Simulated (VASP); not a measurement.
# ThAs (P4_2/mmc) in VASP: notebook

Runs on ThAs. Level: LDA. Tasks: single point, relaxation of shape and atoms at fixed volume.

Everything below comes from runs of VASP 6.6.1. Logs are shortened: lines on timing, memory, paths and dates and some standing lists are left out, and cuts for length are marked.

**1. The cell of the first run**

It takes space group P4_2/mmc (No. 131, tetragonal). Conventional cell: a = 5.181 Å, b = 5.181 Å, c = 6.451 Å, α = 90.00°, β = 90.00°, γ = 90.00°. Th (site symmetry mmm) has 4 As at 3.05 Å within 4.0 Å. Within 4.0 Å of As (site symmetry -4m2) lie 4 Th at 3.05 Å and 2 As at 3.23 Å.

**2. Single point, LDA**

File INCAR:

```
SYSTEM = ThAs
PREC = Accurate ; ENCUT = 520
EDIFF = 1E-6 ; ISMEAR = 0
SIGMA = 0.05 ; LREAL = .FALSE.
LASPH = .TRUE. ; NELM = 100
ALGO = Normal ; ISIF = 2
LWAVE = .FALSE. ; LCHARG = .TRUE.
GGA = CA ; LELF = .TRUE.
LVHAR = .TRUE. ; NBANDS = 25
```

File KPOINTS:

```
regular mesh
0
G
  4 4 4
  0 0 0
```

File POSCAR:

```
ThAs
1.0
    5.1814105574      0.0000000000      0.0000000000
    0.0000000000      5.1814105574      0.0000000000
    0.0000000000      0.0000000000      6.4508682864
Th As
2 2
Direct
    0.0000000000      0.5000000000      0.0000000000
    0.5000000000      0.0000000000      0.5000000000
    0.0000000000      0.0000000000      0.2500000000
    0.0000000000      0.0000000000      0.7500000000
```

Potentials or basis: VASP PAW LDA potentials, release 64 (Th, As).

Started as:

```sh
> cat potpaw_LDA.64/Th/POTCAR potpaw_LDA.64/As/POTCAR > POTCAR
> mpirun -np 1 vasp_std > vasp.out
```

OUTCAR:

```text
SYSTEM = ThAs
   PREC = Accurate
   ENCUT = 520
   EDIFF = 1E-6
   ISMEAR = 0
   LREAL = .FALSE.
   LASPH = .TRUE.
   NELM = 100
   ISIF = 2
   GGA = CA

 ion  position               nearest neighbor table
   1  0.000  0.500  0.000-   3 3.05   4 3.05   3 3.05   4 3.05
   2  0.500  0.000  0.500-   3 3.05   4 3.05   3 3.05   4 3.05
   3  0.000  0.000  0.250-   1 3.05   2 3.05   1 3.05   2 3.05
   4  0.000  0.000  0.750-   1 3.05   2 3.05   1 3.05   2 3.05

  LATTYP: Found a simple tetragonal cell.
 ALAT       =     5.1814105574
 C/A-ratio  =     1.2450023435

  Lattice vectors:

 A1 = (   5.1814105574,   0.0000000000,   0.0000000000)
 A2 = (   0.0000000000,   5.1814105574,   0.0000000000)
 A3 = (   0.0000000000,   0.0000000000,   6.4508682864)

Analysis of symmetry for initial positions (statically):
=====================================================================
 Subroutine PRICEL returns:
 Original cell was already a primitive cell.

 Routine SETGRP: Setting up the symmetry group for a
 simple tetragonal supercell.

 Subroutine GETGRP returns: Found 16 space group operations
 (whereof  8 operations were pure point group operations)
 out of a pool of 16 trial point group operations.

The static configuration has the point symmetry D_2h.
 The point group associated with its full space group is D_4h.

Analysis of symmetry for dynamics (positions and initial velocities):
=====================================================================
 Subroutine PRICEL returns:
 Original cell was already a primitive cell.

 Routine SETGRP: Setting up the symmetry group for a
 simple tetragonal supercell.

 Subroutine GETGRP returns: Found 16 space group operations
 (whereof  8 operations were pure point group operations)
 out of a pool of 16 trial point group operations.

The dynamic configuration has the point symmetry D_2h.
 The point group associated with its full space group is D_4h.

 Subroutine INISYM returns: Found 16 space group operations
 (whereof  8 operations are pure point group operations),
 and found     1 'primitive' translations

----------------------------------------------------------------------------------------

                                     Primitive cell

  volume of cell :     173.1866

  direct lattice vectors                    reciprocal lattice vectors
[... 81 lines left out ...]
   LASPH  =      T    aspherical Exc in radial PAW
   ENCUT  =  520.0 eV  38.22 Ry    6.18 a.u.   9.63  9.63 11.99*2*pi/ulx,y,z
   NELM   =    100;   NELMIN=  2; NELMDL= -5     # of ELM steps
   EDIFF  = 0.1E-05   stopping-criterion for ELM
   LREAL  =      F    real-space projection
   EDIFFG = 0.1E-04   stopping-criterion for IOM
   NSW    =      0    number of steps for IOM
   IBRION =     -1    ionic relax: 0-MD 1-quasi-New 2-CG
   NFREE  =      0    steps in history (QN), initial steepest desc. (CG)
   ISIF   =      2    stress and relaxation
   ISYM   =      2    0-nonsym 1-usesym 2-fastsym
   POTIM  = 0.5000    time-step for ionic-motion
   TEBEG  =    0.0;   TEEND  =   0.0 temperature during run
   PSTRESS=    0.0 pullay stress
   NELECT =      34.0000    total number of electrons
   NUPDOWN=      -1.0000    fix difference up-down
   EMIN   =  10.00;   EMAX   =-10.00  energy-range for DOS
   EFERMI =   0.00;   METHOD = LEGACY
   ISMEAR =     0;   SIGMA  =   0.05  broadening in eV -4-tet -1-fermi 0-gaus
   EFERMI_NEDOS =   21; number of points for ismear=-14 and -15
   IALGO  =     38    algorithm
   IMIX   =      4    mixing-type and parameters
     AMIX     =   0.40;   BMIX     =  1.00
     AMIX_MAG =   1.60;   BMIX_MAG =  1.00
  volume/ion in A,a.u.               =      43.30       292.18
  Fermi-wavevector in a.u.,A,eV,Ry     =   0.951473  1.798023 12.317363  0.905301
  Thomas-Fermi vector in A             =   2.079946
   LORBIT       =      0    0 simple, 1 ext, 2 COOP (PROOUT), +10 PAW based schemes
   GGA     = CA    functional components
   LHFCALC =     F    Hartree Fock is set to
   AEXX    =    0.0000 exact exchange contribution
   IVDW    =     0    specifies the selected vdW correction
   LEPSILON=     F    determine dielectric tensor
   LRPA    =     F    only Hartree local field effects (RPA)
 non-spin polarized calculation
 Gauss-broadening in eV      SIGMA  =   0.05
  energy-cutoff  :      520.00
  volume of cell :      173.19
 maximum number of plane-waves:      4712
 NGX is ok and might be reduce to    40
   NGX = 19   NGY = 19   NGZ = 23

 number of electron      34.0000003 magnetization

 Free energy of the ion-electron system (eV)
  ---------------------------------------------------
  ext. energy  EPLUGINS =         0.00000000
  ---------------------------------------------------
  free energy    TOTEN  =       -26.57238993 eV

  energy without entropy =      -26.56626220  energy(sigma->0) =      -26.56932607

 E-fermi :   3.0114     XC(G=0):  -8.4589

 val. band max:        3.0046773765   @ k =   0.5000   0.2500   0.0000
 cond. band min:       3.0584684234   @ k =   0.5000   0.2500   0.5000
 fundamental gap:      0.0537910469
 Fermi energy:         3.0113899273

 k-point     1 :       0.0000    0.0000    0.0000
  band No.  band energies     occupation
      1     -37.5944      2.00000
      2     -37.5898      2.00000
      3     -15.5671      2.00000
      4     -15.4887      2.00000
      5     -15.4887      2.00000
      6     -15.4072      2.00000
[... 493 lines left out ...]
     24       4.0486      0.00000
     25       4.1041      0.00000

------------------------ aborting loop because EDIFF is reached ----------------------------------------

  FORCE on cell =-STRESS in cart. coord.  units (eV):
  Direction    XX          YY          ZZ          XY          YZ          ZX
  --------------------------------------------------------------------------------------
  -------------------------------------------------------------------------------------
  Total      -11.4428577    -11.4428577     -5.8504730     -0.0000000      0.0000000      0.0000000
  in kB     -105.8597571   -105.8597571    -54.1236870     -0.0000000      0.0000000      0.0000000
  external PRESSURE =     -88.6144004 kB  Pullay stress =       0.0000000 kB

 VOLUME and BASIS-vectors are now :
 -----------------------------------------------------------------------------
  energy-cutoff  :      520.00
  volume of cell :      173.19
      direct lattice vectors                 reciprocal lattice vectors
     5.181410557  0.000000000  0.000000000     0.192997638  0.000000000  0.000000000
     0.000000000  5.181410557  0.000000000     0.000000000  0.192997638  0.000000000
     0.000000000  0.000000000  6.450868286     0.000000000  0.000000000  0.155017891

 POSITION                                       TOTAL-FORCE (eV/Angst)
 -----------------------------------------------------------------------------------
      0.00000      2.59071      0.00000        -0.000000      0.000000     -0.000000
      2.59071      0.00000      3.22543        -0.000000      0.000000     -0.000000
      0.00000      0.00000      1.61272        -0.000000     -0.000000      0.000000
      0.00000      0.00000      4.83815         0.000000      0.000000      0.000000
 -----------------------------------------------------------------------------------
    total drift:                                0.000000      0.000000     -0.000000

  FREE ENERGIE OF THE ION-ELECTRON SYSTEM (eV)
  ---------------------------------------------------
  free  energy   TOTEN  =       -26.5723899301 eV

  energy  without entropy=      -26.5662622016  energy(sigma->0) =      -26.56932607
```

OSZICAR:

```text
N       E                     dE             d eps       ncg     rms          rms(c)
DAV:   1     0.310087407441E+03    0.31009E+03   -0.13174E+04   900   0.114E+03
DAV:   2     0.195704303089E+02   -0.29052E+03   -0.28557E+03  1148   0.274E+02
DAV:   3    -0.269647188654E+02   -0.46535E+02   -0.45774E+02  1337   0.101E+02
DAV:   4    -0.307713219404E+02   -0.38066E+01   -0.37884E+01  1576   0.241E+01
DAV:   5    -0.308808069440E+02   -0.10949E+00   -0.10940E+00  1408   0.423E+00    0.303E+01
DAV:   6    -0.265659991934E+02    0.43148E+01   -0.21095E+01  1296   0.146E+01    0.202E+01
DAV:   7    -0.266307466820E+02   -0.64747E-01   -0.36306E+00  1488   0.809E+00    0.150E+01
DAV:   8    -0.266150917424E+02    0.15655E-01   -0.15872E+00  1293   0.415E+00    0.178E+00
DAV:   9    -0.265776085987E+02    0.37483E-01   -0.48824E-01  1375   0.213E+00    0.724E-01
DAV:  10    -0.265726666621E+02    0.49419E-02   -0.31339E-02  1335   0.804E-01    0.168E+00
DAV:  11    -0.265724642805E+02    0.20238E-03   -0.29945E-03  1526   0.249E-01    0.605E-01
DAV:  12    -0.265724092520E+02    0.55028E-04   -0.27247E-04  1296   0.648E-02    0.315E-01
DAV:  13    -0.265723914105E+02    0.17842E-04   -0.10706E-04  1352   0.457E-02    0.483E-02
DAV:  14    -0.265723901305E+02    0.12800E-05   -0.14499E-05  1680   0.156E-02    0.166E-02
DAV:  15    -0.265723899301E+02    0.20040E-06   -0.28425E-06  1120   0.504E-03
   1 F= -.26572390E+02 E0= -.26569326E+02  d E =-.612773E-02
```

Wall time 55 s (1 thread of AMD EPYC 9R45 (Zen 5), shared host); peak memory 0.23 GiB.

What came out:

| Item | Value |
| --- | --- |
| Free energy | -26.5724 eV |
| Pressure | -8.9 GPa |
| Band gap on the k mesh | zero (bands 17 and 18 overlap by 1.21 eV) |

Stress tensor (GPa, compression positive):
```
-10.59   0.00   0.00
  0.00 -10.59   0.00
  0.00   0.00  -5.41
```

Caveat: the stress differs along the axes, from -11 to -5 GPa; spin-orbit coupling is left out, which moves the levels of the heavy elements.

**3. Single point, LDA**

This run uses another cell than the first one, of 33.80 Å³/atom.

File INCAR:

```
ALGO = Normal
EDIFF = 1E-7
ENCUT = 520
ISIF = 2
ISMEAR = 0
LASPH = True
LCHARG = False
LREAL = False
LWAVE = False
NBANDS = 25
NELM = 100
PREC = Accurate
SIGMA = 0.05
```

File KPOINTS:

```
k-points
0
Gamma
  8 8 4
```

File POSCAR:

```
ThAs
1.0
    4.2228281501      0.0000000000      0.0000000000
    0.0000000000      4.2228281501      0.0000000000
    0.0000000000      0.0000000000      7.5811399015
Th As
2 2
Direct
    0.0000000000      0.5000000000      0.0000000000
    0.5000000000      0.0000000000      0.5000000000
    0.0000000000      0.0000000000      0.2500000000
    0.0000000000      0.0000000000      0.7500000000
```

Potentials or basis: VASP PAW LDA potentials, release 64 (Th, As).

Started as:

```sh
> cat potpaw_LDA.64/Th/POTCAR potpaw_LDA.64/As/POTCAR > POTCAR
> mpirun -np 1 vasp_std > vasp.out
```

It took 86 s on 1 thread of AMD EPYC 9R45 (Zen 5), shared host; peak memory 0.27 GiB.

Results (log left out):

```
Free energy            : -28.8174 eV
Pressure               : -0.2 GPa
Band gap on the k mesh : zero (bands 17 and 18 overlap by 1.51 eV)
```

Stress tensor (GPa, compression positive):
```
-0.27  0.00  0.00
 0.00 -0.27  0.00
 0.00  0.00 -0.02
```

Levels at points of the mesh, in eV from the Fermi level:
| k point | band 15 | band 16 | band 17 | band 18 | band 19 | band 20 |
| --- | --- | --- | --- | --- | --- | --- |
| (0.00, 0.00, 0.00) | -1.29 | -1.24 | -1.24 | -0.95 | -0.10 | 0.88 |
| (0.50, 0.00, 0.00) | -1.82 | -1.61 | -0.69 | 0.55 | 1.06 | 1.07 |
| (0.50, 0.50, 0.00) | -1.63 | -1.35 | -1.01 | 0.70 | 0.70 | 1.04 |
| (0.00, 0.00, 0.50) | -1.44 | -1.44 | -1.36 | -1.36 | 0.45 | 0.45 |
| (0.50, 0.00, 0.50) | -1.46 | -1.08 | -0.64 | 0.97 | 1.04 | 1.07 |
| (0.50, 0.50, 0.50) | -1.85 | -1.85 | -0.24 | -0.24 | 1.23 | 1.23 |

Caveat: spin-orbit coupling is left out, which moves the levels of the heavy elements.

**4. Relaxation of shape and atoms at fixed volume, LDA**

This run uses another cell than the first one, of 33.80 Å³/atom.

File INCAR:

```
SYSTEM = ThAs
PREC     = Accurate       ! precision mode
ENCUT    = 600            ! plane-wave cutoff, eV
EDIFF    = 1E-6           ! SCF threshold, eV
ISMEAR   = 0              ! smearing method
SIGMA    = 0.05           ! smearing width, eV
LREAL    = .False.        ! projectors in reciprocal space
LASPH    = .True.         ! aspherical terms in the spheres
NELM     = 100            ! most SCF steps
ALGO     = Normal         ! electronic algorithm
ISIF     = 4              ! what is computed and relaxed
LWAVE    = .False.        ! write WAVECAR
LCHARG   = .False.        ! write CHGCAR
IBRION   = 2              ! ionic algorithm
NSW      = 60             ! ionic steps
EDIFFG   = -0.01          ! ionic threshold
```

File KPOINTS:

```
regular mesh
0
Gamma
  8 8 4
  0 0 0
```

File POSCAR:

```
ThAs
1.0
    4.2561015480      0.0000000000      0.0000000000
    0.0000000000      4.2561015480      0.0000000000
    0.0000000000      0.0000000000      7.4630674076
Th As
2 2
Direct
    0.0000000000      0.5000000000      0.0000000000
    0.5000000000      0.0000000000      0.5000000000
    0.0000000000      0.0000000000      0.2500000000
    0.0000000000      0.0000000000      0.7500000000
```

Started as:

```sh
> cat potpaw_LDA.64/Th/POTCAR potpaw_LDA.64/As/POTCAR > POTCAR
> mpirun -np 1 vasp_std > vasp.out
```

It took 3.4 min on 1 thread of AMD EPYC 9R45 (Zen 5), shared host; peak memory 0.32 GiB.

The run converged. Its results:

* Free energy: -28.8185 eV
* Energy gained by relaxing: 2.2 meV/atom
* Ionic steps: 4
* Pressure after relaxing: -0.4 GPa
* Band gap on the k mesh: zero (bands 17 and 18 overlap by 1.53 eV)

The path:
```tsv
step	energy change (eV)	largest force (eV/Å)	pressure (GPa)	volume (Å³)
1	0.0000	0.0000	0.15	135.19
2	-0.0045	0.0000	0.01	135.19
3	-0.0083	0.0000	-0.25	135.19
4	-0.0087	0.0000	-0.36	135.19
```

Final structure:
```
Th As
1.0
     4.20717    0.00000    0.00000
     0.00000    4.20717    0.00000
     0.00000    0.00000    7.63767
Th As
2 2
Direct
  0.00000 0.50000 0.00000
  0.50000 0.00000 0.50000
  0.00000 0.00000 0.25000
  0.00000 0.00000 0.75000
```

Levels at points of the mesh, in eV from the Fermi level:
```tsv
k point	band 15	band 16	band 17	band 18	band 19	band 20
(0.00, 0.00, 0.00)	-1.32	-1.22	-1.22	-0.97	-0.17	0.87
(0.50, 0.00, 0.00)	-1.86	-1.58	-0.70	0.55	1.07	1.07
(0.50, 0.50, 0.00)	-1.64	-1.31	-1.00	0.65	0.65	1.03
(0.00, 0.00, 0.50)	-1.43	-1.43	-1.37	-1.37	0.42	0.42
(0.50, 0.00, 0.50)	-1.45	-1.07	-0.65	0.96	1.03	1.07
(0.50, 0.50, 0.50)	-1.86	-1.86	-0.24	-0.24	1.24	1.24
```

Caveat: spin-orbit coupling is left out, which moves the levels of the heavy elements.

**5. Summary**

```csv
task,cell,k mesh,cutoff (eV),gap on the mesh (eV),pressure (GPa)
single point,"a = 5.181, b = 5.181, c = 6.451 Å, 4 atoms",4 × 4 × 4,520,none,-8.9
single point,"a = 4.223, b = 4.223, c = 7.581 Å, 4 atoms",8 × 8 × 4,520,none,-0.2
relaxation of shape and atoms at fixed volume,"relaxed from a = 4.256, b = 4.256, c = 7.463 Å, 4 atoms",8 × 8 × 4,600,none,-0.4
```

Alike in all rows: level LDA; potentials or basis VASP PAW LDA potentials, release 64 (Th, As); no spin polarisation; smearing gaussian 0.05 eV.

Caveats: spin-orbit coupling is left out, which moves the levels of the heavy elements; the stress differs along the axes, from -11 to -5 GPa (at least some runs).

Total energies depend on the potentials used, so only differences within one code and one set of settings carry meaning.

The gap in the log of VASP goes by the Fermi energy; the results here count the filled bands.